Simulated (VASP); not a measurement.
# AlCo (Pm-3m) in VASP: single point with PBE

Aim: the single point of AlCo with PBE.

Program: VASP 6.6.1. These are calculated values, not measurements. Logs are shortened: lines on timing, memory, paths and dates and some standing lists are left out, and cuts for length are marked.

## 1. The cell of the first run

Symmetry: Pm-3m, No. 221, cubic system. The conventional cell has a = 2.872 Å, b = 2.872 Å, c = 2.872 Å, α = 90.00°, β = 90.00°, γ = 90.00°. Al (site symmetry m-3m) has 8 Co at 2.49 Å and 6 Al at 2.87 Å within 3.3 Å. Co (site symmetry m-3m) has 8 Al at 2.49 Å and 6 Co at 2.87 Å within 3.3 Å.

## 2. Single point, PBE, collinear spin, ferromagnetic start (Ir replaced by Co, lengths x 0.966, strained)

INCAR

```
  PREC = Accurate
  ENCUT = 520
  EDIFF = 1E-7
  ISMEAR = 0
  SIGMA = 0.1
  LREAL = F
  LASPH = T
  NELM = 150
  ALGO = Fast
  ISIF = 2
  LWAVE = F
  LCHARG = F
  ISPIN = 2
  MAGMOM = 0 0.33
  LORBIT = 11
  LMAXMIX = 4
  GGA = PE
  NBANDS = 17
```

KPOINTS

```
regular mesh
0
Gamma
  14 14 14
```

POSCAR

```
AlCo
1.0
    2.8715044766      0.0000000000      0.0000000000
    0.0000000000      2.8715044766      0.0000000000
    0.0000000000      0.0000000000      2.8715044766
Al Co
1 1
Direct
    0.0000000000      0.0000000000      0.0000000000
    0.5000000000      0.5000000000      0.5000000000
```

Potentials or basis: VASP PAW PBE potentials, release 64 (Al, Co).

On the command line:

```
$ cat potpaw_PBE.64/Al/POTCAR potpaw_PBE.64/Co/POTCAR > POTCAR
$ mpirun -np 1 vasp_std > vasp.out
```

OUTCAR:

```text
PREC = Accurate
   ENCUT = 520
   EDIFF = 1E-7
   ISMEAR = 0
   LREAL = F
   LASPH = T
   NELM = 150
   ISIF = 2
   ISPIN = 2
   LORBIT = 11
   GGA = PE

 ion  position               nearest neighbor table
   1  0.000  0.000  0.000-   2 2.49   2 2.49   2 2.49   2 2.49   2 2.49   2 2.49   2 2.49   2 2.49

   2  0.500  0.500  0.500-   1 2.49   1 2.49   1 2.49   1 2.49   1 2.49   1 2.49   1 2.49   1 2.49

  LATTYP: Found a simple cubic cell.
 ALAT       =     2.8715044766

  Lattice vectors:

 A1 = (   2.8715044766,   0.0000000000,   0.0000000000)
 A2 = (   0.0000000000,   2.8715044766,   0.0000000000)
 A3 = (   0.0000000000,   0.0000000000,   2.8715044766)

Analysis of symmetry for initial positions (statically):
=====================================================================
 Subroutine PRICEL returns:
 Original cell was already a primitive cell.

 Routine SETGRP: Setting up the symmetry group for a
 simple cubic supercell.

 Subroutine GETGRP returns: Found 48 space group operations
 (whereof 48 operations were pure point group operations)
 out of a pool of 48 trial point group operations.

The static configuration has the point symmetry O_h .

Analysis of symmetry for dynamics (positions and initial velocities):
=====================================================================
 Subroutine PRICEL returns:
 Original cell was already a primitive cell.

 Routine SETGRP: Setting up the symmetry group for a
 simple cubic supercell.

 Subroutine GETGRP returns: Found 48 space group operations
 (whereof 48 operations were pure point group operations)
 out of a pool of 48 trial point group operations.

The dynamic configuration has the point symmetry O_h .

Analysis of structural, dynamic, and magnetic symmetry:
=====================================================================
 Subroutine PRICEL returns:
 Original cell was already a primitive cell.

 Routine SETGRP: Setting up the symmetry group for a
 simple cubic supercell.

 Subroutine GETGRP returns: Found 48 space group operations
 (whereof 48 operations were pure point group operations)
 out of a pool of 48 trial point group operations.

The overall configuration has the point symmetry O_h .

 Subroutine INISYM returns: Found 48 space group operations
 (whereof 48 operations are pure point group operations),
 and found     1 'primitive' translations

----------------------------------------------------------------------------------------

                                     Primitive cell

  volume of cell :      23.6771

  direct lattice vectors                    reciprocal lattice vectors
     2.871504477  0.000000000  0.000000000     0.348249501  0.000000000  0.000000000
     0.000000000  2.871504477  0.000000000     0.000000000  0.348249501  0.000000000
     0.000000000  0.000000000  2.871504477     0.000000000  0.000000000  0.348249501

  length of vectors
     2.871504477  2.871504477  2.871504477     0.348249501  0.348249501  0.348249501

  position of ions in fractional coordinates (direct lattice)
     0.000000000  0.000000000  0.000000000
     0.500000000  0.500000000  0.500000000

  ion indices of the primitive-cell ions
   primitive index   ion index
                 1           1
                 2           2

----------------------------------------------------------------------------------------

 KPOINTS: regular mesh

Automatic generation of k-mesh.
 Grid dimensions read from file:
 generate k-points for:   14   14   14

 Generating k-lattice:

  Cartesian coordinates                     Fractional coordinates (reciprocal lattice)
     0.024874964  0.000000000  0.000000000     0.071428571  0.000000000  0.000000000
     0.000000000  0.024874964  0.000000000     0.000000000  0.071428571  0.000000000
     0.000000000  0.000000000  0.024874964     0.000000000  0.000000000  0.071428571

  Length of vectors
     0.024874964  0.024874964  0.024874964

  Shift w.r.t. Gamma in fractional coordinates (k-lattice)
     0.000000000  0.000000000  0.000000000

 Subroutine IBZKPT returns following result:
 ===========================================

 Found    120 irreducible k-points:

 Following reciprocal coordinates:
            Coordinates               Weight
  0.000000  0.000000  0.000000      1.000000
  0.071429  0.000000  0.000000      6.000000
  0.142857  0.000000  0.000000      6.000000
  0.214286  0.000000  0.000000      6.000000
  0.285714  0.000000  0.000000      6.000000
  0.357143  0.000000  0.000000      6.000000
[... 16 lines left out ...]
  0.285714  0.214286  0.000000     24.000000
  0.357143  0.214286  0.000000     24.000000
 [... further k-points ...]
   k-points           NKPTS =    120   k-points in BZ     NKDIM =    120   number of bands    NBANDS=     17
   number of dos      NEDOS =    301   number of ions     NIONS =      2
   total plane-waves  NPLWV =  13824
   dimension x,y,z NGX =    24 NGY =   24 NGZ =   24
   dimension x,y,z NGXF=    48 NGYF=   48 NGZF=   48
   ions per type =               1   1
   NGX,Y,Z   is equivalent  to a cutoff of  13.89, 13.89, 13.89 a.u.
   NGXF,Y,Z  is equivalent  to a cutoff of  27.79, 27.79, 27.79 a.u.
 SYSTEM =  unknown system
   PREC   = accura    normal or accurate (medium, high low for compatibility)
   ISTART =      0    job   : 0-new  1-cont  2-samecut
   ICHARG =      2    charge: 1-file 2-atom 10-const
   ISPIN  =      2    spin polarized calculation?
   LNONCOLLINEAR =      F non collinear calculations
   LSORBIT =      F    spin-orbit coupling
   LASPH  =      T    aspherical Exc in radial PAW
   ENCUT  =  520.0 eV  38.22 Ry    6.18 a.u.   5.34  5.34  5.34*2*pi/ulx,y,z
   NELM   =    150;   NELMIN=  2; NELMDL= -5     # of ELM steps
   EDIFF  = 0.1E-06   stopping-criterion for ELM
   LREAL  =      F    real-space projection
   EDIFFG = 0.1E-05   stopping-criterion for IOM
   NSW    =      0    number of steps for IOM
   IBRION =     -1    ionic relax: 0-MD 1-quasi-New 2-CG
   NFREE  =      0    steps in history (QN), initial steepest desc. (CG)
   ISIF   =      2    stress and relaxation
   ISYM   =      2    0-nonsym 1-usesym 2-fastsym
   POTIM  = 0.5000    time-step for ionic-motion
   TEBEG  =    0.0;   TEEND  =   0.0 temperature during run
   PSTRESS=    0.0 pullay stress
   NELECT =      12.0000    total number of electrons
   NUPDOWN=      -1.0000    fix difference up-down
   EMIN   =  10.00;   EMAX   =-10.00  energy-range for DOS
   EFERMI =   0.00;   METHOD = LEGACY
   ISMEAR =     0;   SIGMA  =   0.10  broadening in eV -4-tet -1-fermi 0-gaus
   EFERMI_NEDOS =   21; number of points for ismear=-14 and -15
   IALGO  =     68    algorithm
   IMIX   =      4    mixing-type and parameters
     AMIX     =   0.40;   BMIX     =  1.00
     AMIX_MAG =   1.60;   BMIX_MAG =  1.00
  volume/ion in A,a.u.               =      11.84        79.89
  Fermi-wavevector in a.u.,A,eV,Ry     =   1.305246  2.466558 23.179803  1.703667
  Thomas-Fermi vector in A             =   2.436128
   LORBIT       =     11    0 simple, 1 ext, 2 COOP (PROOUT), +10 PAW based schemes
   GGA     = PE    functional components
   LHFCALC =     F    Hartree Fock is set to
   AEXX    =    0.0000 exact exchange contribution
   IVDW    =     0    specifies the selected vdW correction
   LEPSILON=     F    determine dielectric tensor
   LRPA    =     F    only Hartree local field effects (RPA)
 spin polarized calculation
 RMM-DIIS sequential band-by-band and
 Gauss-broadening in eV      SIGMA  =   0.10
  energy-cutoff  :      520.00
  volume of cell :       23.68
 maximum number of plane-waves:       657
 NGX is ok and might be reduce to    24
   NGX = 11   NGY = 11   NGZ = 11

 number of electron      12.0000000 magnetization      -0.0000141

 number of electron      12.0000000 magnetization       0.0000064

 Free energy of the ion-electron system (eV)
  ---------------------------------------------------
  ext. energy  EPLUGINS =         0.00000000
  ---------------------------------------------------
  free energy    TOTEN  =       -11.98553958 eV

  energy without entropy =      -11.98185051  energy(sigma->0) =      -11.98369505

 E-fermi :  10.2837     XC(G=0): -12.1560

 val. band max:       10.2782449708   @ k =   0.5000   0.3571   0.0714
 cond. band min:      10.3487145464   @ k =   0.5000   0.2857   0.0000
 fundamental gap:      0.0704695757
 Fermi energy:        10.2836975928

 spin component 1

 k-point     1 :       0.0000    0.0000    0.0000
  band No.  band energies     occupation
      1      -0.6471      1.00000
      2       7.4157      1.00000
      3       7.4157      1.00000
      4       9.4580      1.00000
      5       9.4580      1.00000
      6       9.4580      1.00000
[... 9 lines left out ...]
     16      33.6729      0.00000
     17      33.6729      0.00000

 k-point     2 :       0.0714    0.0000    0.0000
  band No.  band energies     occupation
      1      -0.5519      1.00000
      2       7.4056      1.00000
      3       7.4417      1.00000
      4       9.4073      1.00000
      5       9.4073      1.00000
      6       9.4632      1.00000
[... 9 lines left out ...]
     16      32.4225      0.00000
     17      34.3664      0.00000

 k-point     3 :       0.1429    0.0000    0.0000
  band No.  band energies     occupation
      1      -0.2680      1.00000
      2       7.3471      1.00000
      3       7.5156      1.00000
      4       9.2717      1.00000
      5       9.2717      1.00000
      6       9.4780      1.00000
[... 392 lines left out ...]
 k-point    23 :       0.2857    0.2143    0.0000
  band No.  band energies     occupation
      1       1.6371      1.00000
      2       7.0243      1.00000
      3       7.6364      1.00000
      4       8.5569      1.00000
      5       8.9621      1.00000
      6       9.2025      1.00000
[... 9 lines left out ...]
     16      30.2066      0.00000
     17      33.2016      0.00000

 k-point    24 :       0.3571    0.2143    0.0000
  band No.  band energies     occupation
      1       2.4047      1.00000
      2       6.3017      1.00000
      3       7.8385      1.00000
      4       8.4904      1.00000
      5       8.8197      1.00000
      6       9.2265      1.00000
[... 9 lines left out ...]
     16      31.2101      0.00000
     17      33.2462      0.00000

 [... further k-points ...]

 spin component 2

 k-point     1 :       0.0000    0.0000    0.0000
  band No.  band energies     occupation
      1      -0.6471      1.00000
      2       7.4157      1.00000
      3       7.4157      1.00000
      4       9.4580      1.00000
      5       9.4580      1.00000
      6       9.4580      1.00000
[... 9 lines left out ...]
     16      33.6729      0.00000
     17      33.6729      0.00000

 k-point     2 :       0.0714    0.0000    0.0000
  band No.  band energies     occupation
      1      -0.5519      1.00000
      2       7.4056      1.00000
      3       7.4417      1.00000
      4       9.4073      1.00000
      5       9.4073      1.00000
      6       9.4633      1.00000
[... 9 lines left out ...]
     16      32.4225      0.00000
     17      34.3633      0.00000

 k-point     3 :       0.1429    0.0000    0.0000
  band No.  band energies     occupation
      1      -0.2680      1.00000
      2       7.3471      1.00000
      3       7.5156      1.00000
      4       9.2717      1.00000
      5       9.2717      1.00000
      6       9.4780      1.00000
[... 392 lines left out ...]
 k-point    23 :       0.2857    0.2143    0.0000
  band No.  band energies     occupation
      1       1.6371      1.00000
      2       7.0243      1.00000
      3       7.6364      1.00000
      4       8.5569      1.00000
      5       8.9622      1.00000
      6       9.2025      1.00000
[... 9 lines left out ...]
     16      30.2066      0.00000
     17      33.2016      0.00000

 k-point    24 :       0.3571    0.2143    0.0000
  band No.  band energies     occupation
      1       2.4047      1.00000
      2       6.3017      1.00000
      3       7.8385      1.00000
      4       8.4904      1.00000
      5       8.8197      1.00000
      6       9.2265      1.00000
[... 9 lines left out ...]
     16      31.2101      0.00000
     17      33.2462      0.00000

 [... further k-points ...]
[... 5 lines left out ...]
  --------------------------------------------------------------------------------------
  -------------------------------------------------------------------------------------
  Total       -0.5333143     -0.5333143     -0.5333143      0.0000000      0.0000000      0.0000000
  in kB      -36.0882088    -36.0882088    -36.0882088      0.0000000      0.0000000      0.0000000
  external PRESSURE =     -36.0882088 kB  Pullay stress =       0.0000000 kB

 VOLUME and BASIS-vectors are now :
 -----------------------------------------------------------------------------
  energy-cutoff  :      520.00
  volume of cell :       23.68
      direct lattice vectors                 reciprocal lattice vectors
     2.871504477  0.000000000  0.000000000     0.348249501  0.000000000  0.000000000
     0.000000000  2.871504477  0.000000000     0.000000000  0.348249501  0.000000000
     0.000000000  0.000000000  2.871504477     0.000000000  0.000000000  0.348249501

 POSITION                                       TOTAL-FORCE (eV/Angst)
 -----------------------------------------------------------------------------------
      0.00000      0.00000      0.00000         0.000000      0.000000      0.000000
      1.43575      1.43575      1.43575         0.000000      0.000000      0.000000
 -----------------------------------------------------------------------------------
    total drift:                                0.000000      0.000000     -0.000000

  FREE ENERGIE OF THE ION-ELECTRON SYSTEM (eV)
  ---------------------------------------------------
  free  energy   TOTEN  =       -11.9855395847 eV

  energy  without entropy=      -11.9818505126  energy(sigma->0) =      -11.98369505

 total charge

# of ion       s       p       d       tot
------------------------------------------
    1        0.392   0.418   0.000   0.810
    2        0.425   0.489   7.493   8.407
--------------------------------------------------
tot          0.817   0.907   7.493   9.217

 magnetization (x)

# of ion       s       p       d       tot
------------------------------------------
    1       -0.000  -0.000   0.000  -0.000
    2       -0.000  -0.000   0.000   0.000
--------------------------------------------------
tot         -0.000  -0.000   0.000   0.000
```

Run time: 55 s. Hardware: 1 thread of Intel Xeon Platinum 8375C at 2.90GHz (Ice Lake), shared host; peak memory 0.2 GiB.

Results:

| Quantity | Value |
| --- | --- |
| Free energy | -11.9855 eV |
| Pressure | -3.6 GPa |
| Band gap on the k mesh | zero (filled and empty bands overlap) |
| Net moment | 0.00 μB per cell |
| Valence electrons inside the program's atomic spheres | Al 0.81; Co 8.41 |

Levels at points of the mesh, in eV from the Fermi level:
Spin up:
| k point | band 2 | band 3 | band 4 | band 5 | band 6 | band 7 | band 8 | band 9 | band 10 | band 11 |
| --- | --- | --- | --- | --- | --- | --- | --- | --- | --- | --- |
| (0.00, 0.00, 0.00) | -2.87 | -2.87 | -0.83 | -0.83 | -0.83 | 5.84 | 5.84 | 5.84 | 8.63 | 8.63 |
| (0.50, 0.00, 0.00) | -6.52 | -2.30 | -1.67 | -1.67 | -0.72 | 0.16 | 8.36 | 10.47 | 10.47 | 11.38 |
| (0.50, 0.50, 0.00) | -2.98 | -2.64 | -2.64 | -1.47 | -1.47 | -0.24 | 2.35 | 3.31 | 12.48 | 15.62 |
| (0.50, 0.50, 0.50) | -3.84 | -3.84 | -0.21 | -0.21 | 2.38 | 2.38 | 2.38 | 3.89 | 5.19 | 5.19 |
Spin down:
```tsv
k point	band 3	band 4	band 5	band 6	band 7	band 8	band 9	band 10
(0.00, 0.00, 0.00)	-2.87	-0.83	-0.83	-0.83	5.84	5.84	5.84	8.63
(0.50, 0.00, 0.00)	-2.30	-1.67	-1.67	-0.72	0.16	8.36	10.47	10.47
(0.50, 0.50, 0.00)	-2.64	-2.64	-1.47	-1.47	-0.24	2.35	3.31	12.48
(0.50, 0.50, 0.50)	-3.84	-0.21	-0.21	2.38	2.38	2.38	3.89	5.19
```

Caveat: the cell differs from its parent crystal (Ir replaced by Co, lengths x 0.966, strained).
